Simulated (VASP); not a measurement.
Here is a VASP 6.6.1 calculation.

POSCAR

```
VOs
1.0
    3.0949613888      0.0000000000      0.0000000000
    0.0000000000      3.0949613888      0.0000000000
    0.0000000000      0.0000000000      3.0949613888
V Os
1 1
Direct
    0.0000000000      0.0000000000      0.0000000000
    0.5000000000      0.5000000000      0.5000000000
```

File INCAR.step1:

```
PREC = Accurate
ENCUT = 520
ISMEAR = -1
SIGMA = 0.1
LREAL = False
LASPH = True
NELM = 150
ISPIN = 2
MAGMOM = 1.5 0
LMAXMIX = 4
NBANDS = 22
GGA = PE
ALGO = Normal
EDIFF = 1E-4
LWAVE = True
LCHARG = False
```

INCAR.step2

```
PREC = Accurate
ENCUT = 520
EDIFF = 1E-6
ISMEAR = -1
SIGMA = 0.1
LREAL = False
LASPH = True
NELM = 150
ALGO = Normal
ISIF = 2
LWAVE = False
LCHARG = False
ISPIN = 2
MAGMOM = 1.5 0
LORBIT = 11
LMAXMIX = 4
METAGGA = R2SCAN
LMIXTAU = True
NBANDS = 22
ISTART = 1
```

Contents of KPOINTS:

```
Automatic mesh
0
Gamma
  10 10 10
```

Potentials or basis: VASP PAW PBE potentials, release 64 (V_sv, Os).

The run is started by

```bash
$ cat potpaw_PBE.64/V_sv/POTCAR potpaw_PBE.64/Os/POTCAR > POTCAR
$ cp INCAR.step1 INCAR
$ mpirun -np 1 vasp_std > vasp.out
$ cp INCAR.step2 INCAR
$ mpirun -np 1 vasp_std > vasp.out
```

Problem. Estimate the net moment.

Solution. 0.00 μB per cell.

Problem. Estimate the pressure.

Solution. -22.4 GPa.

Caveat: the cell stands under tension; the moments typed at the start vanished in this run; the PAW data sets were made with another functional, which shifts forces and pressure a little.

Run time: the r2SCAN single point behind this (2 atoms in its input) took 6.1 min on one MPI rank of Intel Xeon 8259CL. The host was shared with other jobs, which can slow a run.
